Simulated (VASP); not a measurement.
ZrS2:

```
Zr S
1.0
     1.78238    1.02906    6.17279
    -1.78238    1.02906    6.17279
     0.00000   -2.05812    6.17279
Zr S
1 2
Cartesian
  0.0000 0.0000 -0.0022
  0.0000 0.0000 7.7387
  0.0000 0.0000 4.6091
```

Base run:

```yaml
Program: VASP 6.6.1
Functional: PBE
Potentials_or_basis: VASP PAW PBE potentials, release 64 (Zr_sv, S)
Cutoff: 500 eV
k_mesh: 6 × 6 × 6
Occupations: gaussian, width 0.01 eV
Spin: no spin polarisation
```

Its results: band gap on the k mesh 0.22 eV, indirect (least direct gap 1.00 eV); pressure 1.3 GPa; largest force 0.047 eV/Å.

Q: The run is repeated on the same cell with these changes: functional from PBE to r2SCAN; cutoff from 500 eV to 550 eV. What comes out?

A: Band gap on the k mesh 0.49 eV, indirect (least direct gap 1.28 eV); pressure 0.8 GPa; largest force 0.054 eV/Å.

r2SCAN gives the wider gap, since meta-GGAs in the generalised Kohn-Sham scheme recover part of the derivative discontinuity.

Caveats: the PAW data sets were made with another functional, which shifts forces and pressure a little (some runs).

A k mesh can miss the band edges.

Wall time of the runs with 3 atoms in the input: PBE single point, 2.8 min; r2SCAN single point, 15 min. They ran on one MPI rank of Intel Xeon 8259CL. Launch command: `mpirun -np 1 vasp_std > vasp.out`. Each time covers all that its run computed. The hosts were shared, so the times are rough.
